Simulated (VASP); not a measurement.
Runs of VASP 6.6.1 on BN. The structure is that of space group P6_3mc (No. 186), or close to it. The cells are those of the table. 

| cell | gap on the mesh (eV) | pressure (GPa) | largest force (eV/Å) |
| --- | --- | --- | --- |
| a = 2.350, b = 2.350, c = 3.889 Å, angles 90.0, 90.0, 120.0°, 4 atoms | 5.21 | 145.2 | 0.22 |
| a = 2.452, b = 2.452, c = 4.227 Å, angles 90.0, 90.0, 120.0°, 4 atoms | 5.42 | (a) | 0.12 |
| a = 2.758, b = 2.758, c = 4.227 Å, angles 90.0, 90.0, 120.0°, 4 atoms | (d) | -44.8 | 0.21 |
| a = 2.656, b = 2.656, c = 4.396 Å, angles 90.0, 90.0, 120.0°, 4 atoms | 5.84 | (b) | 0.10 |
| a = 2.452, b = 2.452, c = 4.565 Å, angles 90.0, 90.0, 120.0°, 4 atoms | (c) | 4.6 | 0.66 |
| a = 2.656, b = 2.656, c = 4.227 Å, angles 90.0, 90.0, 120.0°, 4 atoms | 5.93 | -28.5 | 0.03 |

Alike in all rows: task single point; level r2SCAN; potentials or basis VASP PAW PBE potentials, release 64 (B, N); no spin polarisation; k mesh 12 × 12 × 6; cutoff (eV) 660; smearing gaussian 0.05 eV.

Fill in the values left out.

(a) 33.1; (b) -39.3; (c) 5.22; (d) 5.87.

Caveats: the PAW data sets were made with another functional, which shifts forces and pressure a little; the cell stands under pressure (at least some runs); the stress differs along the axes, from 1 to 49 GPa (at least some runs); the stress differs along the axes, from -62 to -11 GPa (at least some runs); the cell stands under tension (at least some runs); the stress differs along the axes, from -69 to 41 GPa (at least some runs); the stress differs along the axes, from -39 to -8 GPa (at least some runs).

A k mesh can miss the band edges.

Time and hardware: 6 timed runs behind this (r2SCAN single point; inputs of 4 atoms) needed 1.7 to 3.3 min of wall time each (median 2.1 min), on one MPI rank of Intel Xeon (Emerald Rapids) or Intel Xeon 8481C. Launch command: `mpirun -np 1 vasp_std > vasp.out`. The hosts were shared, so the times are rough.
